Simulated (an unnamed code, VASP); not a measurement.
## Two plane-wave programs on MgS

The input INCAR:

```
SYSTEM = MgS
PREC = Accurate
ENCUT = 600
EDIFF = 1E-6
ISMEAR = 0
SIGMA = 0.1
LREAL = .False.
LASPH = .True.
NELM = 60
ALGO = Normal
ISIF = 3
LWAVE = .False.
LCHARG = .False.
GGA = PE
IBRION = 2
NSW = 80
EDIFFG = -0.025
```

The input KPOINTS:

```
regular mesh
0
Gamma
  4 4 2
  0 0 0
```

Contents of POSCAR:

```
MgS
1.0
   -0.0343649405     -0.0299785136     -3.5285448604
   -1.7435842686     -3.9745464228     -0.0517014502
   -5.3847034974      4.0431647569     -0.0182314455
Mg S
2 2
Direct
    0.4857108438      0.7640159495      0.7553883140
    0.5137590015      0.2514912881      0.2467791051
   -0.0121743551     -0.0123151508     -0.0047907600
    0.0127045098      0.4968079132      0.5026233409
```

Input for the unnamed code:

```yaml
crystal:
  lattice:
    - [-0.0343649405, -0.0299785136, -3.5285448604]
    - [-1.7435842686, -3.9745464228, -0.0517014502]
    - [-5.3847034974, 4.0431647569, -0.0182314455]
  atoms:
    - { symbol: Mg, position: [0.4857108438, 0.7640159495, 0.755388314] }
    - { symbol: Mg, position: [0.5137590015, 0.2514912881, 0.2467791051] }
    - { symbol: S, position: [-0.0121743551, -0.0123151508, -0.00479076] }
    - { symbol: S, position: [0.0127045098, 0.4968079132, 0.5026233409] }
basis:
  ecutwfc: 420
kpoints:
  mp_grid: { grid: [4, 4, 2] }
hamiltonian:
  xc: pbe
scf:
  occupations: { method: gaussian, width: 0.1 }
  lower_state_search: "off"
output:
  forces: true
  stress: true
  eigenvalues: true
relax:
  adjacent_minimum: "off"
  f_tol: 0.025
  max_steps: 60
  cell: { stress_tol: 0.25 }
```

Change from the starting cell: cell x2, atoms moved at random (sigma 0.05 Å) and cell strained at random (1.5 %), then relaxed without symmetry.

Alike in both runs: task relaxation of cell and atoms; functional PBE; k mesh 4 × 4 × 2; occupations gaussian, width 0.1 eV; no spin polarisation.

|  | VASP | unnamed code |
| --- | --- | --- |
| version | VASP 6.6.1 | unnamed code |
| potentials or method | VASP PAW PBE potentials, release 64 (Mg, S), cutoff 600 eV | scalar-relativistic, plane waves, PAW |
| valence electrons in the cell | 16 | 32 |

The unnamed code gave:

| Property | Result |
| --- | --- |
| gap on the k mesh at the Fermi level, each at its own relaxed structure (eV) | 2.71 |
| relaxed volume (Å³/atom) | 17.91 |
| relaxed cell length with the largest relative difference (Å) | 6.394 |

Task: Which values does VASP return?

Result: gap on the k mesh at the Fermi level, each at its own relaxed structure (eV): 2.70; relaxed volume (Å³/atom): 17.81; relaxed cell length with the largest relative difference (Å): 6.382.

VASP's potentials hold 16 valence electrons a cell and the unnamed code's 32, so a difference there can come from the potentials and not from the codes.

The k mesh is coarse, so the values compare programs but aren't converged. Noted on VASP's run: the volume moved by over 15 %.

Time and hardware:

|  | unnamed code | VASP |
| --- | --- | --- |
| wall time | 78 s | not given |
| run on | 1 thread | 1 core |
| processor | Intel Xeon at 2.5 GHz (Skylake/Cascade Lake) | Intel Xeon 8259CL |
| launch command | `dft run input.yaml --threads 1 --pin off --max-ram 2560MiB --backend cpu --events-out ev --progress --plain --runs-dir out` | `mpirun -np 1 vasp_std > vasp.out` |

Each run was timed once on a host shared with other jobs, which can slow it. The unnamed code's time covers its whole relaxation, of 13 steps. The unnamed code was a development build.
